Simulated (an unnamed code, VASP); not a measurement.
# Sc2Al in VASP and in the unnamed code

Contents of INCAR:

```
SYSTEM = Sc2Al
PREC     = Accurate       ! precision mode
ENCUT    = 520            ! plane-wave cutoff, eV
EDIFF    = 1E-7           ! SCF threshold, eV
ISMEAR   = 0              ! smearing method
SIGMA    = 0.1            ! smearing width, eV
LREAL    = .False.        ! projectors in reciprocal space
LASPH    = .True.         ! aspherical terms in the spheres
NELM     = 60             ! most SCF steps
ALGO     = Normal         ! electronic algorithm
ISIF     = 2              ! what is computed and relaxed
LWAVE    = .False.        ! write WAVECAR
LCHARG   = .True.         ! write CHGCAR
GGA      = PE             ! functional
LELF     = .True.         ! ELF
LVHAR    = .True.       
NBANDS   = 20             ! bands
```

Contents of KPOINTS:

```
Automatic mesh
0
Gamma
  6 6 4
  0 0 0
```

POSCAR

```
Sc2Al
1.0
    1.9117025500     -2.7115626900      0.0000000000
    1.9117025500      2.7115626900      0.0000000000
    0.0000000000      0.0000000000      6.2205115800
Sc Al
2 1
Direct
    0.5000000000      0.5000000000      0.6945590200
    0.5000000000      0.5000000000      0.3054409800
    0.0000000000      0.0000000000      0.5000000000
```

Input for the unnamed code:

```yaml
crystal:
  lattice:
    - [1.91170255, -2.71156269, 0.0]
    - [1.91170255, 2.71156269, 0.0]
    - [0.0, 0.0, 6.22051158]
  atoms:
    - { symbol: Sc, position: [0.5, 0.5, 0.69455902] }
    - { symbol: Sc, position: [0.5, 0.5, 0.30544098] }
    - { symbol: Al, position: [0.0, 0.0, 0.5] }
basis:
  ecutwfc: 420
kpoints:
  mp_grid: { grid: [6, 6, 4] }
hamiltonian:
  xc: pbe
scf:
  occupations: { method: gaussian, width: 0.1 }
  lower_state_search: "off"
output:
  forces: true
  stress: true
  eigenvalues: true
```

Alike in both runs: task single point; functional PBE; k mesh 6 × 6 × 4; occupations gaussian, width 0.1 eV; no spin polarisation.

|  | VASP | unnamed code |
| --- | --- | --- |
| version | VASP 6.6.1 | unnamed code |
| potentials or method | VASP PAW PBE potentials, release 64 (Sc_sv, Al), cutoff 520 eV | scalar-relativistic, plane waves, PAW |
| valence electrons in the cell | 25 | 25 |

|  | VASP | unnamed code | unnamed code less VASP |
| --- | --- | --- | --- |
| gap on the k mesh at the Fermi level (eV) | none | none | - |
| rms of the force components (eV/Å) | 3.296 | 3.236 | -0.0595 |

Atom by atom the forces differ by 0.059 eV/Å (rms over components). A gap of «none» marks a metal or a gap that the smearing closes.

Time and hardware:

|  | VASP | unnamed code |
| --- | --- | --- |
| wall time | not given | 1.7 s |
| run on | 1 core | 1 thread |
| processor | AMD EPYC 7R43 (Zen 3) | Intel Xeon Platinum 8488C (Sapphire Rapids) |
| launch command | `mpirun -np 1 vasp_std > vasp.out` | `dft run input.yaml --threads 1 --pin off --max-ram 2560MiB --backend cpu --events-out ev --progress --plain --runs-dir out` |

Each run was timed once on a shared host, so it is rough. A run may also have computed things that aren't shown. The unnamed code was a development build. These times show the scale of the cost.
